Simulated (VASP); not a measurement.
# Pb2SeS (P1) in VASP: single point with PBEsol

Aim: the single point of Pb2SeS with PBEsol.

Program: VASP 6.6.1. These are calculated values, not measurements. Logs are shortened: lines on timing, memory, paths and dates and some standing lists are left out, and cuts for length are marked.

## 1. The cell of the first run

The typed cell holds 4 atoms: a = 4.172 Å, b = 4.172 Å, c = 6.075 Å, α = 90.00°, β = 90.00°, γ = 90.00°.

## 2. Single point, PBEsol

The input, INCAR:

```
  PREC = Accurate
  ENCUT = 400
  EDIFF = 1E-6
  ISMEAR = -1
  SIGMA = 0.05
  LREAL = False
  LASPH = True
  NELM = 120
  ALGO = Normal
  ISIF = 2
  LWAVE = False
  LCHARG = False
  GGA = PS
  NELECT = 42.0
  NBANDS = 28
  GGA_COMPAT = False
```

The input, KPOINTS:

```
regular mesh
0
Gamma
  4 4 2
```

The input, POSCAR:

```
Pb2SeS
1.0
    2.9500000000      2.9500000000      0.0000000000
   -2.9500000000      2.9500000000      0.0000000000
    0.0000000000      0.0000000000      6.0750000000
S Se Pb
1 1 2
Direct
    0.4838650000      0.4811960000      0.0137290000
    0.9928510000      0.9985500000      0.4827970000
    0.9919680000      0.9774590000      0.0004140000
    0.4988510000      0.5061640000      0.4822520000
```

Potentials or basis: VASP PAW PBE potentials, release 64 (S, Se, Pb_d).

The run is started by

```
> cat potpaw_PBE.64/S/POTCAR potpaw_PBE.64/Se/POTCAR potpaw_PBE.64/Pb_d/POTCAR > POTCAR
> mpirun -np 1 vasp_std > vasp.out
```

OUTCAR:

```text
PREC = Accurate
   ENCUT = 400
   EDIFF = 1E-6
   ISMEAR = -1
   LREAL = False
   LASPH = True
   NELM = 120
   ISIF = 2
   GGA = PS
   NELECT = 42.0

 ion  position               nearest neighbor table
   1  0.484  0.481  0.014-   4 2.85   3 2.92   3 2.94   3 2.96   3 2.99   4 3.23
   2  0.993  0.999  0.483-   4 2.91   3 2.93   4 2.95   4 2.96   4 2.99   3 3.15
   3  0.992  0.977  0.000-   1 2.92   2 2.93   1 2.94   1 2.96   1 2.99   2 3.15   4 4.08   4 4.11

   4  0.499  0.506  0.482-   1 2.85   2 2.91   2 2.95   2 2.96   2 2.99   1 3.23   3 4.08   3 4.11

  LATTYP: Found a simple tetragonal cell.
 ALAT       =     4.1719300090
 C/A-ratio  =     1.4561605748

  Lattice vectors:

 A1 = (   2.9500000000,   2.9500000000,   0.0000000000)
 A2 = (  -2.9500000000,   2.9500000000,   0.0000000000)
 A3 = (   0.0000000000,   0.0000000000,   6.0750000000)

Analysis of symmetry for initial positions (statically):
=====================================================================
 Subroutine PRICEL returns:
 Original cell was already a primitive cell.

 Routine SETGRP: Setting up the symmetry group for a
 simple tetragonal supercell.

 Subroutine GETGRP returns: Found  1 space group operations
 (whereof  1 operations were pure point group operations)
 out of a pool of 16 trial point group operations.

The static configuration has the point symmetry C_1 .

Analysis of symmetry for dynamics (positions and initial velocities):
=====================================================================
 Subroutine PRICEL returns:
 Original cell was already a primitive cell.

 Routine SETGRP: Setting up the symmetry group for a
 simple tetragonal supercell.

 Subroutine GETGRP returns: Found  1 space group operations
 (whereof  1 operations were pure point group operations)
 out of a pool of 16 trial point group operations.

The dynamic configuration has the point symmetry C_1 .

 Subroutine INISYM returns: Found  1 space group operations
 (whereof  1 operations are pure point group operations),
 and found     1 'primitive' translations

----------------------------------------------------------------------------------------

                                     Primitive cell

  volume of cell :     105.7354

  direct lattice vectors                    reciprocal lattice vectors
     2.950000000  2.950000000  0.000000000     0.169491525  0.169491525  0.000000000
    -2.950000000  2.950000000  0.000000000    -0.169491525  0.169491525  0.000000000
     0.000000000  0.000000000  6.075000000     0.000000000  0.000000000  0.164609053

  length of vectors
     4.171930009  4.171930009  6.075000000     0.239697214  0.239697214  0.164609053

  position of ions in fractional coordinates (direct lattice)
     0.483865000  0.481196000  0.013729000
     0.992851000  0.998550000  0.482797000
     0.991968000  0.977459000  0.000414000
     0.498851000  0.506164000  0.482252000

  ion indices of the primitive-cell ions
   primitive index   ion index
                 1           1
                 2           2
                 3           3
                 4           4

----------------------------------------------------------------------------------------

 KPOINTS: regular mesh

Automatic generation of k-mesh.
 Grid dimensions read from file:
 generate k-points for:    4    4    2

 Generating k-lattice:

  Cartesian coordinates                     Fractional coordinates (reciprocal lattice)
     0.042372881  0.042372881  0.000000000     0.250000000  0.000000000  0.000000000
    -0.042372881  0.042372881  0.000000000     0.000000000  0.250000000  0.000000000
     0.000000000  0.000000000  0.082304527     0.000000000  0.000000000  0.500000000

  Length of vectors
     0.059924303  0.059924303  0.082304527

  Shift w.r.t. Gamma in fractional coordinates (k-lattice)
     0.000000000  0.000000000  0.000000000

 Subroutine IBZKPT returns following result:
 ===========================================

 Found     20 irreducible k-points:

 Following reciprocal coordinates:
            Coordinates               Weight
  0.000000  0.000000  0.000000      1.000000
  0.250000  0.000000  0.000000      2.000000
  0.000000  0.250000  0.000000      2.000000
  0.500000  0.000000  0.000000      1.000000
  0.000000  0.500000  0.000000      1.000000
  0.250000  0.250000  0.000000      2.000000
[... 12 lines left out ...]
 -0.250000  0.500000  0.500000      2.000000
  0.500000  0.500000  0.500000      1.000000
   k-points           NKPTS =     20   k-points in BZ     NKDIM =     20   number of bands    NBANDS=     28
   number of dos      NEDOS =    301   number of ions     NIONS =      4
   total plane-waves  NPLWV =  31360
   dimension x,y,z NGX =    28 NGY =   28 NGZ =   40
   dimension x,y,z NGXF=    56 NGYF=   56 NGZF=   80
   ions per type =               1   1   2
   NGX,Y,Z   is equivalent  to a cutoff of  11.16, 11.16, 10.95 a.u.
   NGXF,Y,Z  is equivalent  to a cutoff of  22.32, 22.32, 21.89 a.u.
 SYSTEM =  unknown system
   PREC   = accura    normal or accurate (medium, high low for compatibility)
   ISTART =      0    job   : 0-new  1-cont  2-samecut
   ICHARG =      2    charge: 1-file 2-atom 10-const
   ISPIN  =      1    spin polarized calculation?
   LNONCOLLINEAR =      F non collinear calculations
   LSORBIT =      F    spin-orbit coupling
   LASPH  =      T    aspherical Exc in radial PAW
   ENCUT  =  400.0 eV  29.40 Ry    5.42 a.u.   6.80  6.80  9.91*2*pi/ulx,y,z
   NELM   =    120;   NELMIN=  2; NELMDL= -5     # of ELM steps
   EDIFF  = 0.1E-05   stopping-criterion for ELM
   LREAL  =      F    real-space projection
   EDIFFG = 0.1E-04   stopping-criterion for IOM
   NSW    =      0    number of steps for IOM
   IBRION =     -1    ionic relax: 0-MD 1-quasi-New 2-CG
   NFREE  =      0    steps in history (QN), initial steepest desc. (CG)
   ISIF   =      2    stress and relaxation
   ISYM   =      2    0-nonsym 1-usesym 2-fastsym
   POTIM  = 0.5000    time-step for ionic-motion
   TEBEG  =    0.0;   TEEND  =   0.0 temperature during run
   PSTRESS=    0.0 pullay stress
   NELECT =      42.0000    total number of electrons
   NUPDOWN=      -1.0000    fix difference up-down
   EMIN   =  10.00;   EMAX   =-10.00  energy-range for DOS
   EFERMI =   0.00;   METHOD = LEGACY
   ISMEAR =    -1;   SIGMA  =   0.05  broadening in eV -4-tet -1-fermi 0-gaus
   EFERMI_NEDOS =   21; number of points for ismear=-14 and -15
   IALGO  =     38    algorithm
   IMIX   =      4    mixing-type and parameters
     AMIX     =   0.40;   BMIX     =  1.00
     AMIX_MAG =   1.60;   BMIX_MAG =  1.00
  volume/ion in A,a.u.               =      26.43       178.38
  Fermi-wavevector in a.u.,A,eV,Ry     =   1.203422  2.274137 19.704280  1.448224
  Thomas-Fermi vector in A             =   2.339176
   LORBIT       =      0    0 simple, 1 ext, 2 COOP (PROOUT), +10 PAW based schemes
   GGA     = PS    functional components
   LHFCALC =     F    Hartree Fock is set to
   AEXX    =    0.0000 exact exchange contribution
   IVDW    =     0    specifies the selected vdW correction
   LEPSILON=     F    determine dielectric tensor
   LRPA    =     F    only Hartree local field effects (RPA)
 non-spin polarized calculation
  energy-cutoff  :      400.00
  volume of cell :      105.74
 maximum number of plane-waves:      1932
   NGX = 13   NGY = 13   NGZ = 19

 number of electron      42.0000004 magnetization

 Free energy of the ion-electron system (eV)
  ---------------------------------------------------
  ext. energy  EPLUGINS =         0.00000000
  ---------------------------------------------------
  free energy    TOTEN  =        -4.33964525 eV

  energy without entropy =       -4.31422959  energy(sigma->0) =       -4.32693742

 E-fermi :   7.1529     XC(G=0): -10.3450

 val. band max:        7.1448831733   @ k =  -0.2500   0.2500   0.5000
 cond. band min:       7.1806163626   @ k =   0.0000   0.5000   0.5000
 fundamental gap:      0.0357331893
 Fermi energy:         7.1528741529

 k-point     1 :       0.0000    0.0000    0.0000
  band No.  band energies     occupation
      1     -11.1721      2.00000
      2     -11.1196      2.00000
      3     -11.0931      2.00000
      4     -11.0495      2.00000
      5     -11.0085      2.00000
      6     -11.0042      2.00000
[... 20 lines left out ...]
     27      11.4276      0.00000
     28      11.6384      0.00000

 k-point     2 :       0.2500    0.0000    0.0000
  band No.  band energies     occupation
      1     -11.1265      2.00000
      2     -11.1125      2.00000
      3     -11.0898      2.00000
      4     -11.0328      2.00000
      5     -11.0273      2.00000
      6     -11.0097      2.00000
[... 20 lines left out ...]
     27      11.3375      0.00000
     28      11.9726      0.00000

 k-point     3 :       0.0000    0.2500    0.0000
  band No.  band energies     occupation
      1     -11.1254      2.00000
      2     -11.1133      2.00000
      3     -11.0900      2.00000
      4     -11.0324      2.00000
      5     -11.0278      2.00000
      6     -11.0095      2.00000
[... 20 lines left out ...]
     27      11.3426      0.00000
     28      11.9505      0.00000

 k-point     4 :       0.5000    0.0000    0.0000
  band No.  band energies     occupation
      1     -11.1350      2.00000
      2     -11.0956      2.00000
      3     -11.0465      2.00000
      4     -11.0277      2.00000
      5     -11.0230      2.00000
      6     -11.0148      2.00000
[... 20 lines left out ...]
     27      13.3029      0.00000
     28      13.4208      0.00000

 k-point     5 :       0.0000    0.5000    0.0000
  band No.  band energies     occupation
      1     -11.1344      2.00000
      2     -11.0954      2.00000
      3     -11.0463      2.00000
      4     -11.0294      2.00000
      5     -11.0226      2.00000
      6     -11.0144      2.00000
[... 20 lines left out ...]
     27      13.3257      0.00000
     28      13.5089      0.00000

 k-point     6 :       0.2500    0.2500    0.0000
  band No.  band energies     occupation
      1     -11.1837      2.00000
      2     -11.1086      2.00000
      3     -11.0742      2.00000
      4     -11.0240      2.00000
      5     -11.0170      2.00000
      6     -11.0084      2.00000
[... 339 lines left out ...]
      5     -11.0171      2.00000
      6     -11.0008      2.00000
[... 20 lines left out ...]
     27      13.0869      0.00000
     28      13.4365      0.00000

 k-point    18 :       0.5000    0.2500    0.5000
  band No.  band energies     occupation
      1     -11.2144      2.00000
      2     -11.1109      2.00000
      3     -11.0563      2.00000
      4     -11.0190      2.00000
      5     -11.0117      2.00000
      6     -10.9968      2.00000
[... 20 lines left out ...]
     27      12.8039      0.00000
     28      12.9027      0.00000

 k-point    19 :      -0.2500    0.5000    0.5000
  band No.  band energies     occupation
      1     -11.2144      2.00000
      2     -11.1111      2.00000
      3     -11.0563      2.00000
      4     -11.0192      2.00000
      5     -11.0116      2.00000
      6     -10.9967      2.00000
[... 20 lines left out ...]
     27      12.8070      0.00000
     28      12.9020      0.00000

 k-point    20 :       0.5000    0.5000    0.5000
  band No.  band energies     occupation
      1     -11.2854      2.00000
      2     -11.1628      2.00000
      3     -11.0262      2.00000
      4     -11.0130      2.00000
      5     -11.0122      2.00000
      6     -10.9984      2.00000
[... 20 lines left out ...]
     27      13.1129      0.00000
     28      13.1229      0.00000

------------------------ aborting loop because EDIFF is reached ----------------------------------------

  FORCE on cell =-STRESS in cart. coord.  units (eV):
  Direction    XX          YY          ZZ          XY          YZ          ZX
  --------------------------------------------------------------------------------------
  -------------------------------------------------------------------------------------
  Total       23.2830537     23.2990137     28.8704610      0.0046256     -0.0118869      0.0614846
  in kB      352.8013292    353.0431663    437.4656834      0.0700903     -0.1801183      0.9316587
  external PRESSURE =     381.1033930 kB  Pullay stress =       0.0000000 kB

 VOLUME and BASIS-vectors are now :
 -----------------------------------------------------------------------------
  energy-cutoff  :      400.00
  volume of cell :      105.74
      direct lattice vectors                 reciprocal lattice vectors
     2.950000000  2.950000000  0.000000000     0.169491525  0.169491525  0.000000000
    -2.950000000  2.950000000  0.000000000    -0.169491525  0.169491525  0.000000000
     0.000000000  0.000000000  6.075000000     0.000000000  0.000000000  0.164609053

 POSITION                                       TOTAL-FORCE (eV/Angst)
 -----------------------------------------------------------------------------------
      0.00787      2.84693      0.08340         0.061331      0.003302     -0.098599
     -0.01681      5.87463      2.93299        -0.014167      0.166481      0.084130
      0.04280      5.80981      0.00252        -0.065756     -0.010264     -0.543997
     -0.02157      2.96479      2.92968         0.018593     -0.159519      0.558465
 -----------------------------------------------------------------------------------
    total drift:                                0.000222      0.000149     -0.000097

  FREE ENERGIE OF THE ION-ELECTRON SYSTEM (eV)
  ---------------------------------------------------
  free  energy   TOTEN  =        -4.3396452495 eV

  energy  without entropy=       -4.3142295918  energy(sigma->0) =       -4.32693742
```

Run time: 27 s. Hardware: 1 thread of Intel Xeon 8481C, shared host; peak memory 0.19 GiB.

Results:

* Free energy: -4.3396 eV
* Largest force: 0.581 eV/Å

Forces on the atoms (eV/Å):
```
S    0.061  0.003 -0.099
Se  -0.014  0.166  0.084
Pb  -0.066 -0.010 -0.544
Pb   0.019 -0.160  0.558
```

Caveat: the k points lie up to 0.52 Å⁻¹ apart, too coarse for converged energies and pressures of a metal; the cell carries a net charge on a neutralising background, which shifts energy and pressure; the cell is charged against a uniform background, so pressure and absolute levels hang on convention; the PAW data sets were made with another functional, which shifts forces and pressure a little; spin-orbit coupling is left out, which moves the levels of the heavy elements.
